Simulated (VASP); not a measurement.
Input of a VASP 6.6.1 run:

Contents of INCAR:

```
SYSTEM = SnO
PREC = Accurate
ENCUT = 520
EDIFF = 1E-6
ISMEAR = 0
SIGMA = 0.05
LREAL = .False.
LASPH = .True.
NELM = 120
ALGO = Normal
ISIF = 2
LWAVE = .False.
LCHARG = .False.
LDIPOL = .True.
IDIPOL = 3
DIPOL = 0.5 0.5 0.401
GGA = PE
IVDW = 12
NBANDS = 50
GGA_COMPAT = .False.
NELMDL = -8
```

KPOINTS

```
Automatic mesh
0
Gamma
  7 8 1
  0 0 0
```

POSCAR

```
SnO
1.0
    3.9358612983      0.0000000000      0.0000000000
    0.0000000000      3.3769312953      0.0000000000
    0.0000000000      0.0000000000     22.8281655400
Sn O
4 4
Direct
    0.1287870307      0.2500000000      0.3138264771
    0.6287870307      0.7500000000      0.1971249066
    0.1287870307     -0.2500000000      0.6057501868
    0.6287870307      0.2500000000      0.4890486163
    0.4312129693      0.7500000000      0.2846494643
   -0.0687870307      0.2500000000      0.2263019194
    0.4312129693      0.2500000000      0.5765731740
   -0.0687870307     -0.2500000000      0.5182256291
```

Potentials or basis: VASP PAW PBE potentials, release 64 (Sn_d, O).

Run with:

```bash
$ cat potpaw_PBE.64/Sn_d/POTCAR potpaw_PBE.64/O/POTCAR > POTCAR
$ mpirun -np 1 vasp_std > vasp.out
```

Estimate the band gap on the k mesh.

2.11 eV.

Predict the dispersion energy per atom.

-0.167 eV.

What does it give for the largest force?

0.170 eV/Å.

Forces on the atoms (eV/Å):
```
Sn  -0.023  0.000  0.168
Sn  -0.026  0.000 -0.071
Sn  -0.026  0.000  0.071
Sn  -0.023  0.000 -0.168
O    0.030  0.000  0.031
O    0.020  0.000 -0.020
O    0.020  0.000  0.020
O    0.030  0.000 -0.031
```

Caveat: the cell differs from its parent crystal (layers slid over each other); spin-orbit coupling is left out, which moves the levels of the heavy elements.

Time and hardware: the PBE+D3(BJ) single point behind this (8 atoms in its input) took 16 min of wall time on one MPI rank of virtual AMD Turin. The host was shared with other jobs.
